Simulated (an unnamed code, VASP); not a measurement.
# BaTiO3: VASP beside the unnamed code

```
Ba Ti O
1.0
     4.00822    0.00000    0.00000
     0.00000    2.87328    2.88592
     0.00000   -2.87328    2.88592
Ba Ti O
1 1 3
Direct
  0.00000 0.00808 0.00808
  0.50000 0.51971 0.51971
  0.00000 0.49146 0.56976
  0.50000 0.49381 0.98300
  0.50000 0.98300 0.49381
```

Alike in both runs: task single point; functional PBE; k mesh 6 × 6 × 6; occupations gaussian, width 0.05 eV; no spin polarisation; Hubbard terms Ti d U = 4.0 eV.

|  | VASP | unnamed code |
| --- | --- | --- |
| version | VASP 6.6.1 | unnamed code |
| potentials or method | VASP PAW PBE potentials, release 64 (Ba_sv, Ti_sv, O) | scalar-relativistic, plane waves, PAW |
| plane-wave cutoff (eV) | 520 | 420 |
| valence electrons in the cell | 40 | 40 |

|  | VASP | unnamed code | unnamed code less VASP |
| --- | --- | --- | --- |
| gap on the k mesh at the Fermi level (eV) | 2.20 | 2.25 | +0.049 |
| least direct gap on the mesh (eV) | 2.55 | 2.57 | +0.024 |
| pressure (GPa) | 4.2 | 0.7 | -3.49 |
| traceless stress, the component that is largest in VASP (GPa) | -1.13 | -0.98 | +0.142 |
| rms of the force components (eV/Å) | 0.646 | 0.544 | -0.1020 |

The programs project onto different local orbitals, so the same U acts differently, and such runs can settle in different states. Atom by atom the forces differ by 0.230 eV/Å (rms over components).

Spin-orbit coupling is off throughout.

How long it took:

- unnamed code: 13 s of wall time on 2 threads of an Intel Xeon Platinum 8259CL (Skylake/Cascade Lake), started by `dft run input.yaml --threads 2 --pin off --max-ram 5120MiB --backend cpu --events-out ev --progress --plain --runs-dir out`.

Each time is that of a single run on a host shared with other jobs, which can slow it. A time includes anything else that the run computed. The unnamed code was a development build.
